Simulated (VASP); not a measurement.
Set up this calculation in VASP 6.6.1, as the native input.

```yaml
Task: electric field gradients
Functional: r2SCAN
Potentials_or_basis: VASP PAW PBE potentials, release 64 (Ba_sv, H)
Cutoff: 440 eV
k_mesh: 4 × 7 × 4
Occupations: fermi-dirac, width 0.02 eV
Spin: no spin polarisation
Dipole_correction: no
Further_INCAR_settings: ALGO = Normal; EDIFF = 1e-07; NBANDS = 36
```

Crystal: BaH2.

```
Ba H
1.0
     6.79200    0.00000    0.00000
     0.00000    4.16800    0.00000
     0.00000    0.00000    7.85800
Ba H
4 8
Direct
  0.26059 0.25000 0.88818
  0.23941 0.75000 0.38818
  0.76059 0.25000 0.61182
  0.73941 0.75000 0.11182
  0.02794 0.25000 0.18119
  0.47206 0.75000 0.68119
  0.52794 0.25000 0.31881
  0.97206 0.75000 0.81881
  0.64595 0.25000 0.92817
  0.85405 0.75000 0.42817
  0.14595 0.25000 0.57183
  0.35405 0.75000 0.07183
```

The input as run:

POSCAR

```
BaH2
1.0
    6.7920000000      0.0000000000      0.0000000000
    0.0000000000      4.1680000000      0.0000000000
    0.0000000000      0.0000000000      7.8580000000
Ba H
4 8
Direct
    0.2605886780      0.2500000000      0.8881797893
    0.2394113220      0.7500000000      0.3881797893
    0.7605886780      0.2500000000      0.6118202107
    0.7394113220      0.7500000000      0.1118202107
    0.0279445763      0.2500000000      0.1811892450
    0.4720554237      0.7500000000      0.6811892450
    0.5279445763      0.2500000000      0.3188107550
    0.9720554237      0.7500000000      0.8188107550
    0.6459475866      0.2500000000      0.9281733461
    0.8540524134      0.7500000000      0.4281733461
    0.1459475866      0.2500000000      0.5718266539
    0.3540524134      0.7500000000      0.0718266539
```

INCAR.step1

```
SYSTEM = BaH2
ALGO = Normal
EDIFF = 1E-5
ENCUT = 440
GGA = PE
GGA_COMPAT = .False.
ISMEAR = -1
LASPH = .True.
LCHARG = .False.
LREAL = .False.
LWAVE = .True.
NBANDS = 36
NELM = 120
PREC = Accurate
SIGMA = 0.02
```

INCAR.step2

```
SYSTEM = BaH2
ALGO = Normal
EDIFF = 1E-7
ENCUT = 440
GGA_COMPAT = .False.
ISIF = 2
ISMEAR = -1
ISTART = 1
LASPH = .True.
LCHARG = .False.
LEFG = .True.
LMIXTAU = .True.
LREAL = .False.
LWAVE = .False.
METAGGA = R2SCAN
NBANDS = 36
NELM = 120
PREC = Accurate
SIGMA = 0.02
```

KPOINTS

```
k-points
0
Gamma
  4 7 4
  0 0 0
```

Potentials or basis: VASP PAW PBE potentials, release 64 (Ba_sv, H).

The run is started by

```console
$ cat potpaw_PBE.64/Ba_sv/POTCAR potpaw_PBE.64/H/POTCAR > POTCAR
$ cp INCAR.step1 INCAR
$ mpirun -np 1 vasp_std > vasp.out
$ cp INCAR.step2 INCAR
$ mpirun -np 1 vasp_std > vasp.out
```

Results of the run:

| Property | Result |
| --- | --- |
| Pressure | 0.2 GPa |
| Largest force | 0.025 eV/Å |
| Band gap on the k mesh | 3.33 eV (least direct gap 3.82 eV) |
| Largest electric field gradient by atom | Ba +54.9; H -0.3, +0.6 (each value once) V/Å² |

Caveat: without QUAD_EFG the Cq values of the log hold for a quadrupole moment of 1 mb, not for the nuclei; the PAW data sets were made with another functional, which shifts forces and pressure a little; spin-orbit coupling is left out, which moves the levels of the heavy elements.

Run time: 8.7 min on 1 thread of Intel(R) Xeon(R) 6975P-C (Granite Rapids), with other jobs on the host, peak memory 0.39 GiB.
